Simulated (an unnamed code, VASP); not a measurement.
BN: VASP beside the unnamed code

Contents of POSCAR:

```
BN
1.0
    0.0000000000      1.8130010000      1.8130010000
    1.8130010000      0.0000000000      1.8130010000
    1.8130010000      1.8130010000      0.0000000000
B N
1 1
Direct
   -0.0243762545      0.0243762545      0.0000000000
    0.7500000000      0.7500000000      0.7500000000
```

File INCAR.step1:

```
SYSTEM = BN
PREC = Accurate
ENCUT = 1460
ISMEAR = 0
SIGMA = 0.05
LREAL = .False.
LASPH = .True.
NELM = 120
NBANDS = 11
GGA = PE
ALGO = Normal
EDIFF = 1E-5
LWAVE = .True.
LCHARG = .False.
GGA_COMPAT = .False.
```

Contents of INCAR.step2:

```
SYSTEM = BN
PREC = Accurate
ENCUT = 1460
EDIFF = 1E-6
ISMEAR = 0
SIGMA = 0.05
LREAL = .False.
LASPH = .True.
NELM = 120
ALGO = Normal
ISIF = 2
LWAVE = .False.
LCHARG = .True.
METAGGA = R2SCAN
LMIXTAU = .True.
LELF = .True.
LVHAR = .True.
NBANDS = 11
ISTART = 1
GGA_COMPAT = .False.
```

Contents of KPOINTS:

```
Automatic mesh
0
Gamma
  12 12 12
  0 0 0
```

Input for the unnamed code:

```yaml
crystal:
  lattice:
    - [0.0, 1.813001, 1.813001]
    - [1.813001, 0.0, 1.813001]
    - [1.813001, 1.813001, 0.0]
  atoms:
    - { symbol: B, position: [-0.0243762545, 0.0243762545, 0.0] }
    - { symbol: "N", position: [0.75, 0.75, 0.75] }
basis:
  ecutwfc: 500
kpoints:
  mp_grid: { grid: [12, 12, 12] }
hamiltonian:
  xc: r2scan
scf:
  occupations: { method: gaussian, width: 0.05 }
output:
  forces: true
  stress: true
  eigenvalues: true
```

Change from the starting cell: all B atoms moved +0.062 Å, as atom 1 along Cartesian [1 -1 0].

Alike in both runs: task single point; functional r2SCAN; k mesh 12 × 12 × 12; occupations gaussian, width 0.05 eV; no spin polarisation.

```csv
,VASP,unnamed code
version,VASP 6.6.1,unnamed code
potentials or method,"VASP PAW PBE potentials, release 64 (B_h, N_h)","scalar-relativistic, plane waves, PAW"
plane-wave cutoff (eV),1460,500
valence electrons in the cell,8,8
```

The unnamed code gave:

- gap on the k mesh at the Fermi level (eV): 4.40
- least direct gap on the mesh (eV): 8.60
- pressure (GPa): -4.0
- traceless stress, the component that is largest in VASP (GPa): -1.23
- rms of the force components (eV/Å): 0.859

Q: Which values does VASP return?

A: gap on the k mesh at the Fermi level (eV): 4.40; least direct gap on the mesh (eV): 8.58; pressure (GPa): -4.5; traceless stress, the component that is largest in VASP (GPa): -1.23; rms of the force components (eV/Å): 0.861.

VASP's potentials were made for PBE, not for r2SCAN. Atom by atom the forces differ by 0.002 eV/Å (rms over components).

Time and hardware:

- unnamed code: 17 s of wall time on 1 thread of an Intel Xeon at 2.5 GHz (Skylake/Cascade Lake), started by `dft run input.yaml --threads 1 --pin off --max-ram 2560MiB --backend cpu --events-out ev --progress --plain --runs-dir out`.

Each time is that of a single run on a host shared with other jobs, which can slow it. A time includes anything else that the run computed. The unnamed code was a development build. These times show the scale of the cost.
